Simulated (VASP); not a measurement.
# RbLiH3 (Pm-3m) in VASP: single point with PBE

Aim: the single point of RbLiH3 with PBE.

Program: VASP 6.6.1. These are calculated values, not measurements. Logs are shortened: lines on timing, memory, paths and dates and some standing lists are left out, and cuts for length are marked.

## (1) The cell of the first run

It takes space group Pm-3m (No. 221, cubic). The conventional cell has a = 4.019 Å, b = 4.019 Å, c = 4.019 Å, α = 90.00°, β = 90.00°, γ = 90.00°. H (site symmetry 4/mmm) has 2 Rb at 2.01 Å within 2.7 Å. Rb (site symmetry m-3m) has 6 H at 2.01 Å within 2.7 Å. Li (site symmetry m-3m) has 12 H at 2.84 Å and 8 Rb at 3.48 Å within 3.7 Å.

## (2) Single point, PBE

Input file POSCAR:

```
RbLiH3
1.0
    4.0193290000      0.0000000000      0.0000000000
    0.0000000000      4.0193290000      0.0000000000
    0.0000000000      0.0000000000      4.0193290000
H Rb Li
3 1 1
Direct
    0.5000000000      0.0000000000      0.0000000000
    0.0000000000      0.5000000000      0.0000000000
    0.0000000000      0.0000000000      0.5000000000
    0.0000000000      0.0000000000      0.0000000000
    0.5000000000      0.5000000000      0.5000000000
```

Input file INCAR.step1:

```
PREC = Accurate ; ENCUT = 650
EDIFF = 1E-6 ; ISMEAR = 1
SIGMA = 0.0158 ; LREAL = False
LASPH = True ; NELM = 120
ALGO = Normal ; ISIF = 2
LWAVE = False ; LCHARG = True
GGA = PE ; NBANDS = 16
GGA_COMPAT = False ; NEDOS = 2001
LORBIT = 11
```

Input file KPOINTS.step1:

```
Automatic mesh
0
Gamma
  6 6 6
```

Input file INCAR.step2:

```
PREC = Accurate ; ENCUT = 650
EDIFF = 1E-6 ; ISMEAR = -5
SIGMA = 0.0158 ; LREAL = False
LASPH = True ; NELM = 120
ALGO = Normal ; ISIF = 2
LWAVE = False ; LCHARG = False
GGA = PE ; LORBIT = 11
NEDOS = 2001 ; ICHARG = 11
GGA_COMPAT = False
```

Input file KPOINTS.step2:

```
Automatic mesh
0
Gamma
  9 9 9
```

Potentials or basis: VASP PAW PBE potentials, release 64 (H, Rb_sv, Li_sv).

Launch:

```bash
$ cat potpaw_PBE.64/H/POTCAR potpaw_PBE.64/Rb_sv/POTCAR potpaw_PBE.64/Li_sv/POTCAR > POTCAR
$ cp INCAR.step1 INCAR
$ cp KPOINTS.step1 KPOINTS
$ mpirun -np 1 vasp_std > vasp.out
$ cp INCAR.step2 INCAR
$ cp KPOINTS.step2 KPOINTS
$ mpirun -np 1 vasp_std > vasp.out
```

OUTCAR:

```text
PREC = Accurate
   ENCUT = 650
   EDIFF = 1E-6
   ISMEAR = -5
   LREAL = False
   LASPH = True
   NELM = 120
   ISIF = 2
   GGA = PE
   LORBIT = 11
   ICHARG = 11

 ion  position               nearest neighbor table
   1  0.500  0.000  0.000-   4 2.01   4 2.01
   2  0.000  0.500  0.000-   4 2.01   4 2.01
   3  0.000  0.000  0.500-   4 2.01   4 2.01
   4  0.000  0.000  0.000-   1 2.01   2 2.01   3 2.01   3 2.01   2 2.01   1 2.01   5 3.48   5 3.48
                             5 3.48   5 3.48   5 3.48   5 3.48   5 3.48   5 3.48
   5  0.500  0.500  0.500-   4 3.48   4 3.48   4 3.48   4 3.48   4 3.48   4 3.48   4 3.48   4 3.48

  LATTYP: Found a simple cubic cell.
 ALAT       =     4.0193290000

  Lattice vectors:

 A1 = (   4.0193290000,   0.0000000000,   0.0000000000)
 A2 = (   0.0000000000,   4.0193290000,   0.0000000000)
 A3 = (   0.0000000000,   0.0000000000,   4.0193290000)

Analysis of symmetry for initial positions (statically):
=====================================================================
 Subroutine PRICEL returns:
 Original cell was already a primitive cell.

 Routine SETGRP: Setting up the symmetry group for a
 simple cubic supercell.

 Subroutine GETGRP returns: Found 48 space group operations
 (whereof 48 operations were pure point group operations)
 out of a pool of 48 trial point group operations.

The static configuration has the point symmetry O_h .

Analysis of symmetry for dynamics (positions and initial velocities):
=====================================================================
 Subroutine PRICEL returns:
 Original cell was already a primitive cell.

 Routine SETGRP: Setting up the symmetry group for a
 simple cubic supercell.

 Subroutine GETGRP returns: Found 48 space group operations
 (whereof 48 operations were pure point group operations)
 out of a pool of 48 trial point group operations.

The dynamic configuration has the point symmetry O_h .

 Subroutine INISYM returns: Found 48 space group operations
 (whereof 48 operations are pure point group operations),
 and found     1 'primitive' translations

----------------------------------------------------------------------------------------

                                     Primitive cell

  volume of cell :      64.9323

  direct lattice vectors                    reciprocal lattice vectors
     4.019329000  0.000000000  0.000000000     0.248797747  0.000000000  0.000000000
[... 110 lines left out ...]
   EFERMI_NEDOS =   21; number of points for ismear=-14 and -15
   IALGO  =     38    algorithm
   IMIX   =      4    mixing-type and parameters
     AMIX     =   0.40;   BMIX     =  1.00
     AMIX_MAG =   1.60;   BMIX_MAG =  1.00
  volume/ion in A,a.u.               =      12.99        87.64
  Fermi-wavevector in a.u.,A,eV,Ry     =   1.004504  1.898237 13.728665  1.009028
  Thomas-Fermi vector in A             =   2.137124
   LORBIT       =     11    0 simple, 1 ext, 2 COOP (PROOUT), +10 PAW based schemes
   GGA     = PE    functional components
   LHFCALC =     F    Hartree Fock is set to
   AEXX    =    0.0000 exact exchange contribution
   IVDW    =     0    specifies the selected vdW correction
   LEPSILON=     F    determine dielectric tensor
   LRPA    =     F    only Hartree local field effects (RPA)
 non-spin polarized calculation
 Fermi weights with tetrahedron method with Bloechl corrections
  energy-cutoff  :      650.00
  volume of cell :       64.93
 maximum number of plane-waves:      2469
 NGX is ok and might be reduce to    36

 number of electron      14.9999995 magnetization

 Free energy of the ion-electron system (eV)
  ---------------------------------------------------
  ext. energy  EPLUGINS =         0.00000000
  ---------------------------------------------------
  free energy    TOTEN  =        -6.74524914 eV

  energy without entropy =       -6.74524914  energy(sigma->0) =       -6.74524914

 E-fermi :   0.7118     XC(G=0):  -8.0460

 val. band max:        0.7289672665   @ k =   0.4444   0.2222   0.2222
 cond. band min:       0.7091574214   @ k =   0.3333   0.3333   0.3333
 fundamental gap:     -0.0198098451
 Fermi energy:         0.7117832186

 k-point     1 :       0.0000    0.0000    0.0000
  band No.  band energies     occupation
      1     -47.1977      2.00000
      2     -24.9998      2.00000
      3      -9.1661      2.00000
      4      -9.1661      2.00000
      5      -9.1661      2.00000
      6      -3.7266      2.00000
      7      -1.8339      2.00000
      8      -1.8339      2.00000
      9       6.3946      0.00000
     10       6.3946      0.00000
     11       6.3946      0.00000
[... 309 lines left out ...]
 k-point    24 :       0.4444    0.3333    0.1111
  band No.  band energies     occupation
      1     -47.1974      2.00000
      2     -24.8927      2.00000
      3     -10.3081      2.00000
      4     -10.0591      2.00000
      5      -9.2324      2.00000
      6      -1.6228      2.00000
      7       0.3346      2.02087
      8       0.8133      0.33546
      9       2.2670      0.00000
     10       4.6296      0.00000
     11       5.0217      0.00000

 [... further k-points ...]
[... 5 lines left out ...]
  --------------------------------------------------------------------------------------
  -------------------------------------------------------------------------------------
  Total        7.7791983      7.7791983      7.7791983     -0.0000000     -0.0000000     -0.0000000
  in kB      191.9485134    191.9485134    191.9485134     -0.0000000     -0.0000000     -0.0000000
  external PRESSURE =     191.9485134 kB  Pullay stress =       0.0000000 kB

 VOLUME and BASIS-vectors are now :
 -----------------------------------------------------------------------------
  energy-cutoff  :      650.00
  volume of cell :       64.93
      direct lattice vectors                 reciprocal lattice vectors
     4.019329000  0.000000000  0.000000000     0.248797747  0.000000000  0.000000000
     0.000000000  4.019329000  0.000000000     0.000000000  0.248797747  0.000000000
     0.000000000  0.000000000  4.019329000     0.000000000  0.000000000  0.248797747

 POSITION                                       TOTAL-FORCE (eV/Angst)
 -----------------------------------------------------------------------------------
      2.00966      0.00000      0.00000         0.000000      0.000000      0.000000
      0.00000      2.00966      0.00000         0.000000      0.000000      0.000000
      0.00000      0.00000      2.00966         0.000000      0.000000      0.000000
      0.00000      0.00000      0.00000         0.000000      0.000000      0.000000
      2.00966      2.00966      2.00966         0.000000      0.000000      0.000000
 -----------------------------------------------------------------------------------
    total drift:                                0.000000      0.000000      0.000000

  FREE ENERGIE OF THE ION-ELECTRON SYSTEM (eV)
  ---------------------------------------------------
  free  energy   TOTEN  =        -6.7452491372 eV

  energy  without entropy=       -6.7452491372  energy(sigma->0) =       -6.74524914

 total charge

# of ion       s       p       d       tot
------------------------------------------
    1        0.516   0.007   0.000   0.523
    2        0.516   0.007   0.000   0.523
    3        0.516   0.007   0.000   0.523
    4        2.007   5.265   0.232   7.504
    5        2.006   0.018   0.000   2.025
--------------------------------------------------
tot          5.562   5.303   0.232  11.096
```

OUTCAR.step1:

```text
PREC = Accurate
   ENCUT = 650
   EDIFF = 1E-6
   ISMEAR = 1
   LREAL = False
   LASPH = True
   NELM = 120
   ISIF = 2
   GGA = PE
   LORBIT = 11
[... 609 lines left out ...]

  FREE ENERGIE OF THE ION-ELECTRON SYSTEM (eV)
  ---------------------------------------------------
  free  energy   TOTEN  =        -6.7256626819 eV

  energy  without entropy=       -6.7253569737  energy(sigma->0) =       -6.72556078

 total charge

# of ion       s       p       d       tot
------------------------------------------
    1        0.516   0.007   0.000   0.523
    2        0.516   0.007   0.000   0.523
    3        0.516   0.007   0.000   0.523
    4        2.007   5.271   0.230   7.508
    5        2.005   0.019   0.000   2.024
--------------------------------------------------
tot          5.561   5.310   0.230  11.101
```

OSZICAR.step1:

```text
N       E                     dE             d eps       ncg     rms          rms(c)
DAV:   1     0.689774883217E+02    0.68977E+02   -0.70455E+03   640   0.989E+02
DAV:   2    -0.122856351013E+01   -0.70206E+02   -0.62842E+02   824   0.189E+02
DAV:   3    -0.781998727590E+01   -0.65914E+01   -0.65407E+01  1216   0.441E+01
DAV:   4    -0.793671369492E+01   -0.11673E+00   -0.11671E+00   744   0.568E+00
DAV:   5    -0.793896849048E+01   -0.22548E-02   -0.22548E-02   976   0.654E-01    0.187E+01
DAV:   6    -0.697150098255E+01    0.96747E+00   -0.45517E-01   712   0.360E+00    0.119E+01
DAV:   7    -0.675416400831E+01    0.21734E+00   -0.69497E-01   840   0.440E+00    0.186E+00
DAV:   8    -0.673418215008E+01    0.19982E-01   -0.16511E-01   728   0.246E+00    0.779E-01
DAV:   9    -0.672553877968E+01    0.86434E-02   -0.11072E-02   792   0.649E-01    0.219E-01
DAV:  10    -0.672576772937E+01   -0.22895E-03   -0.21193E-03   816   0.260E-01    0.193E-01
DAV:  11    -0.672566199453E+01    0.10573E-03   -0.26010E-04   736   0.831E-02    0.119E-02
DAV:  12    -0.672566268189E+01   -0.68735E-06   -0.94343E-06   904   0.198E-02
   1 F= -.67256627E+01 E0= -.67255608E+01  d E =-.305708E-03
```

It took 37 s on 1 thread of Intel Xeon 8481C, shared host; peak memory 0.22 GiB.

What came out:

```
Valence electrons inside the program's atomic spheres : H 0.52; Rb 7.50; Li 2.02
```

Caveat: an odd number of electrons without spin polarisation forces a metal; a magnetic or distorted state may lie lower.
